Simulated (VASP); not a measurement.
# BaGaSiCl (P-6m2) in VASP: single point with PBE

Aim: the single point of BaGaSiCl with PBE.

Program: VASP 6.6.1. These are calculated values, not measurements. Logs are shortened: lines on timing, memory, paths and dates and some standing lists are left out, and cuts for length are marked.

## 1. The cell of the first run

Symmetry: P-6m2, No. 187, hexagonal system. The conventional cell has a = 5.165 Å, b = 5.165 Å, c = 8.130 Å, α = 90.00°, β = 90.00°, γ = 120.00°. Within 3.9 Å of Ba (site symmetry -6m2) lie 3 Si at 2.98 Å. Within 3.9 Å of Ga (site symmetry -6m2) lie 3 Cl at 2.98 Å. Si (site symmetry -6m2) has 3 Ba at 2.98 Å within 3.9 Å. Within 3.9 Å of Cl (site symmetry -6m2) lie 3 Ga at 2.98 Å.

The cell was generated, and may not be a known phase.

## 2. Single point, PBE

INCAR

```
SYSTEM = BaGaSiCl
  PREC = Accurate
  ENCUT = 500
  EDIFF = 1E-6
  ISMEAR = 0
  SIGMA = 0.15
  LREAL = .False.
  LASPH = .True.
  NELM = 120
  ALGO = Normal
  ISIF = 2
  LWAVE = .False.
  LCHARG = .False.
  GGA = PE
  NBANDS = 25
  GGA_COMPAT = .False.
```

KPOINTS

```
Automatic mesh
0
Gamma
  4 4 3
  0 0 0
```

POSCAR

```
BaGaSiCl
1.0
    5.1652662599     -0.0000000034      0.0000000000
   -2.5826331270      4.4732518001      0.0000000000
    0.0000000000      0.0000000000      8.1303531246
Ba Ga Si Cl
1 1 1 1
Direct
    0.3333333333      0.6666666667      0.0000000000
    0.3333333333      0.6666666667      0.5000000000
    0.0000000000      0.0000000000      0.0000000000
    0.6666666667      0.3333333333      0.5000000000
```

Potentials or basis: VASP PAW PBE potentials, release 64 (Ba_sv, Ga_d, Si, Cl).

On the command line:

```console
> cat potpaw_PBE.64/Ba_sv/POTCAR potpaw_PBE.64/Ga_d/POTCAR potpaw_PBE.64/Si/POTCAR potpaw_PBE.64/Cl/POTCAR > POTCAR
> mpirun -np 1 vasp_std > vasp.out
```

OUTCAR:

```text
SYSTEM = BaGaSiCl
   PREC = Accurate
   ENCUT = 500
   EDIFF = 1E-6
   ISMEAR = 0
   LREAL = .False.
   LASPH = .True.
   NELM = 120
   ISIF = 2
   GGA = PE

 ion  position               nearest neighbor table
   1  0.333  0.667  0.000-   3 2.98   3 2.98   3 2.98
   2  0.333  0.667  0.500-
   3  0.000  0.000  0.000-   1 2.98   1 2.98   1 2.98
   4  0.667  0.333  0.500-

  LATTYP: Found a hexagonal cell.
 ALAT       =     5.1652662599
 C/A-ratio  =     1.5740433727

  Lattice vectors:

 A1 = (   5.1652662599,  -0.0000000034,   0.0000000000)
 A2 = (  -2.5826331270,   4.4732518001,   0.0000000000)
 A3 = (   0.0000000000,   0.0000000000,   8.1303531246)

Analysis of symmetry for initial positions (statically):
=====================================================================
 Subroutine PRICEL returns:
 Original cell was already a primitive cell.

 Routine SETGRP: Setting up the symmetry group for a
 hexagonal supercell.

 Subroutine GETGRP returns: Found 12 space group operations
 (whereof 12 operations were pure point group operations)
 out of a pool of 24 trial point group operations.

The static configuration has the point symmetry D_3h.

Analysis of symmetry for dynamics (positions and initial velocities):
=====================================================================
 Subroutine PRICEL returns:
 Original cell was already a primitive cell.

 Routine SETGRP: Setting up the symmetry group for a
 hexagonal supercell.

 Subroutine GETGRP returns: Found 12 space group operations
 (whereof 12 operations were pure point group operations)
 out of a pool of 24 trial point group operations.

The dynamic configuration has the point symmetry D_3h.

 Subroutine INISYM returns: Found 12 space group operations
 (whereof 12 operations are pure point group operations),
 and found     1 'primitive' translations

----------------------------------------------------------------------------------------

                                     Primitive cell

  volume of cell :     187.8562

  direct lattice vectors                    reciprocal lattice vectors
     5.165266260 -0.000000003  0.000000000     0.193600862  0.111775510  0.000000000
    -2.582633127  4.473251800  0.000000000     0.000000000  0.223551019  0.000000000
[... 70 lines left out ...]
   ENCUT  =  500.0 eV  36.75 Ry    6.06 a.u.   9.42  9.42 14.82*2*pi/ulx,y,z
   NELM   =    120;   NELMIN=  2; NELMDL= -5     # of ELM steps
   EDIFF  = 0.1E-05   stopping-criterion for ELM
   LREAL  =      F    real-space projection
   EDIFFG = 0.1E-04   stopping-criterion for IOM
   NSW    =      0    number of steps for IOM
   IBRION =     -1    ionic relax: 0-MD 1-quasi-New 2-CG
   NFREE  =      0    steps in history (QN), initial steepest desc. (CG)
   ISIF   =      2    stress and relaxation
   ISYM   =      2    0-nonsym 1-usesym 2-fastsym
   POTIM  = 0.5000    time-step for ionic-motion
   TEBEG  =    0.0;   TEEND  =   0.0 temperature during run
   PSTRESS=    0.0 pullay stress
   NELECT =      34.0000    total number of electrons
   NUPDOWN=      -1.0000    fix difference up-down
   EMIN   =  10.00;   EMAX   =-10.00  energy-range for DOS
   EFERMI =   0.00;   METHOD = LEGACY
   ISMEAR =     0;   SIGMA  =   0.15  broadening in eV -4-tet -1-fermi 0-gaus
   EFERMI_NEDOS =   21; number of points for ismear=-14 and -15
   IALGO  =     38    algorithm
   IMIX   =      4    mixing-type and parameters
     AMIX     =   0.40;   BMIX     =  1.00
     AMIX_MAG =   1.60;   BMIX_MAG =  1.00
  volume/ion in A,a.u.               =      46.96       316.93
  Fermi-wavevector in a.u.,A,eV,Ry     =   0.926032  1.749947 11.667475  0.857535
  Thomas-Fermi vector in A             =   2.051951
   LORBIT       =      0    0 simple, 1 ext, 2 COOP (PROOUT), +10 PAW based schemes
   GGA     = PE    functional components
   LHFCALC =     F    Hartree Fock is set to
   AEXX    =    0.0000 exact exchange contribution
   IVDW    =     0    specifies the selected vdW correction
   LEPSILON=     F    determine dielectric tensor
   LRPA    =     F    only Hartree local field effects (RPA)
 non-spin polarized calculation
 Gauss-broadening in eV      SIGMA  =   0.15
  energy-cutoff  :      500.00
  volume of cell :      187.86
 maximum number of plane-waves:      4786
 NGX is ok and might be reduce to    40

 number of electron      34.0000009 magnetization

 Free energy of the ion-electron system (eV)
  ---------------------------------------------------
  ext. energy  EPLUGINS =         0.00000000
  ---------------------------------------------------
  free energy    TOTEN  =       -10.94623711 eV

  energy without entropy =      -10.86687600  energy(sigma->0) =      -10.90655655

 E-fermi :   0.4197     XC(G=0):  -6.7636

 val. band max:        0.4113262433   @ k =   0.2500   0.0000   0.0000
 cond. band min:       0.5881692676   @ k =   0.0000   0.0000   0.0000
 fundamental gap:      0.1768430243
 Fermi energy:         0.4197248071

 k-point     1 :       0.0000    0.0000    0.0000
  band No.  band energies     occupation
      1     -27.3364      2.00000
      2     -15.2164      2.00000
      3     -15.1743      2.00000
      4     -15.1743      2.00000
      5     -15.1330      2.00000
      6     -15.1330      2.00000
[... 213 lines left out ...]
     24       4.8168      0.00000
     25       5.3046      0.00000

------------------------ aborting loop because EDIFF is reached ----------------------------------------

  FORCE on cell =-STRESS in cart. coord.  units (eV):
  Direction    XX          YY          ZZ          XY          YZ          ZX
  --------------------------------------------------------------------------------------
  -------------------------------------------------------------------------------------
  Total        0.1126264      0.1126264      0.2102709      0.0000000      0.0000000      0.0000000
  in kB        0.9605622      0.9605622      1.7933472      0.0000000      0.0000000      0.0000000
  external PRESSURE =       1.2381572 kB  Pullay stress =       0.0000000 kB

 VOLUME and BASIS-vectors are now :
 -----------------------------------------------------------------------------
  energy-cutoff  :      500.00
  volume of cell :      187.86
      direct lattice vectors                 reciprocal lattice vectors
     5.165266260 -0.000000003  0.000000000     0.193600862  0.111775510  0.000000000
    -2.582633127  4.473251800  0.000000000     0.000000000  0.223551019  0.000000000
     0.000000000  0.000000000  8.130353125     0.000000000  0.000000000  0.122995888

 POSITION                                       TOTAL-FORCE (eV/Angst)
 -----------------------------------------------------------------------------------
      0.00000      2.98217      0.00000         0.000000      0.000000      0.000000
      0.00000      2.98217      4.06518        -0.000000     -0.000000      0.000000
      0.00000      0.00000      0.00000        -0.000000      0.000000      0.000000
      2.58263      1.49108      4.06518        -0.000000     -0.000000      0.000000
 -----------------------------------------------------------------------------------
    total drift:                                0.000001     -0.000001     -0.000000

  FREE ENERGIE OF THE ION-ELECTRON SYSTEM (eV)
  ---------------------------------------------------
  free  energy   TOTEN  =       -10.9462371083 eV

  energy  without entropy=      -10.8668759952  energy(sigma->0) =      -10.90655655
```

Run time: 43 s. Hardware: 1 thread of Intel Xeon (Emerald Rapids), shared host; peak memory 0.32 GiB.

What came out:

* Free energy: -10.9462 eV
* Pressure: 0.1 GPa
* Band gap on the k mesh: zero (filled and empty bands touch)

Stress tensor (GPa, compression positive):
```
0.10 0.00 0.00
0.00 0.10 0.00
0.00 0.00 0.18
```

Caveat: semilocal functionals underestimate gaps, and a narrow one can read as zero; spin-orbit coupling is left out, which moves the levels of the heavy elements.

The gap in the log of VASP goes by the Fermi energy; the results here count the filled bands.